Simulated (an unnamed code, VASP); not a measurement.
**One calculation of Hf, two programs**

The input POSCAR:

```
Hf
1.0
    0.0000000000      3.1911520464      3.1911520464
    3.1911520464      0.0000000000      3.1911520464
    3.1911520464      3.1911520464      0.0000000000
Hf
2
Direct
    0.1250000000      0.1250000000      0.1250000000
    0.8750000000      0.8750000000      0.8750000000
```

File INCAR.step1:

```
PREC = Accurate ; ENCUT = 520
ISMEAR = -1 ; SIGMA = 0.1
LREAL = False ; LASPH = True
NELM = 60 ; NBANDS = 17
GGA = PE ; ALGO = Normal
EDIFF = 1E-4 ; LWAVE = True
LCHARG = False
```

INCAR.step2

```
PREC = Accurate ; ENCUT = 520
EDIFF = 1E-6 ; ISMEAR = -1
SIGMA = 0.1 ; LREAL = False
LASPH = True ; NELM = 60
ALGO = Normal ; ISIF = 2
LWAVE = False ; LCHARG = True
METAGGA = R2SCAN ; LMIXTAU = True
LELF = True ; LVHAR = True
NBANDS = 17 ; ISTART = 1
```

File KPOINTS:

```
Automatic mesh
0
Gamma
  10 10 10
```

Input for the unnamed code:

```yaml
crystal:
  lattice:
    - [0.0, 3.1911520464, 3.1911520464]
    - [3.1911520464, 0.0, 3.1911520464]
    - [3.1911520464, 3.1911520464, 0.0]
  atoms:
    - { symbol: Hf, position: [0.125, 0.125, 0.125] }
    - { symbol: Hf, position: [0.875, 0.875, 0.875] }
hamiltonian:
  xc: r2scan
  pseudopotentials:
    kind: paw
    paw:
      Hf: "pseudopotentials/Hf.paw"
basis:
  ecutwfc: 500
  fft_grid_basis: typed
kpoints:
  mp_grid: { grid: [10, 10, 10], shift: [0, 0, 0] }
magnetization:
  spin_polarized: false
scf:
  occupations: { method: fermi_dirac, width: 0.1 }
  lower_state_search: "off"
output:
  stress: true
  write_density: true
  write_potential: true
  elf: true
  volumetric_format: npy
```

Alike in both runs: task single point; functional r2SCAN; k mesh 10 × 10 × 10; occupations fermi-dirac, width 0.1 eV; no spin polarisation.

|  | VASP | unnamed code |
| --- | --- | --- |
| version | VASP 6.6.1 | unnamed code |
| potentials or method | VASP PAW PBE potentials, release 64 (Hf_pv) | plane waves (500 eV) with PAW, scalar-relativistic |
| plane-wave cutoff (eV) | 520 | 500 |
| valence electrons in the cell | 20 | 52 |

VASP gave:

- pressure (GPa): 0.9

Q: What did the unnamed code give for the same quantities?

A: Pressure (GPa): 1.0.

VASP's potentials were made for PBE, not for r2SCAN. VASP's potentials hold 20 valence electrons a cell and the unnamed code's 52, so a difference there can come from the potentials and not from the codes.

Neither program's run includes spin-orbit coupling.

Time and hardware:

- unnamed code: 28 s of wall time on 1 thread of an Intel Xeon Platinum 8259CL (Skylake/Cascade Lake), started by `dft run input.yaml --threads 1 --pin off --max-ram 3584MiB --backend cpu --events-out ev --progress --plain --runs-dir out`.

Each run was timed once on a host shared with other jobs, which can slow it. A time includes anything else that the run computed. The unnamed code was a development build.
